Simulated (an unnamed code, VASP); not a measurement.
## One calculation of Li, two programs

```
Li
1.0
     1.51885    0.87691    7.43339
    -1.51885    0.87691    7.43339
     0.00000   -1.75381    7.43339
Li
3
Cartesian
  0.0000 0.0000 0.0000
  0.0000 0.0000 4.9506
  0.0000 0.0000 17.3495
```

Change from the starting cell: volume scaled by 0.94, crystal datasets.

Alike in both runs: task electric field gradients; functional LDA; k mesh 12 × 12 × 12; occupations fermi-dirac, width 0.08 eV; no spin polarisation.

|  | VASP | unnamed code |
| --- | --- | --- |
| version | VASP 6.6.1 | unnamed code |
| potentials or method | VASP PAW LDA potentials, release 64 (Li_sv), cutoff 520 eV | all-electron PAW with datasets made for the crystal, scalar-relativistic |

```csv
,VASP,unnamed code,unnamed code less VASP
rms of the force components (eV/Å),0.005,0.005,-0.0001
```

LDA's correlation is that of Perdew and Zunger in VASP and of Perdew and Wang (1992) in the unnamed code. Atom by atom the forces differ by 0.000 eV/Å (rms over components). The unnamed code ran all-electron here, and VASP with PAW potentials. The unnamed code's warnings: printed levels off.

Noted on VASP's run: the cutoff is under 1.25 times that of the potentials, so the pressure is a little rough.

Run times:

|  | VASP | unnamed code |
| --- | --- | --- |
| wall time | not given | 3.9 s |
| run on | 1 core | 1 thread |
| processor | Intel Xeon 8259CL | Arm Neoverse V2 |
| launch command | `mpirun -np 1 vasp_std > vasp.out` | `dft run input.yaml --threads 1 --pin off --max-ram 4096MiB --backend cpu --events-out ev --progress --plain --runs-dir out` |

Each run was timed once on a host shared with other jobs, which can slow it. A time includes anything else that the run computed. The unnamed code was a development build.
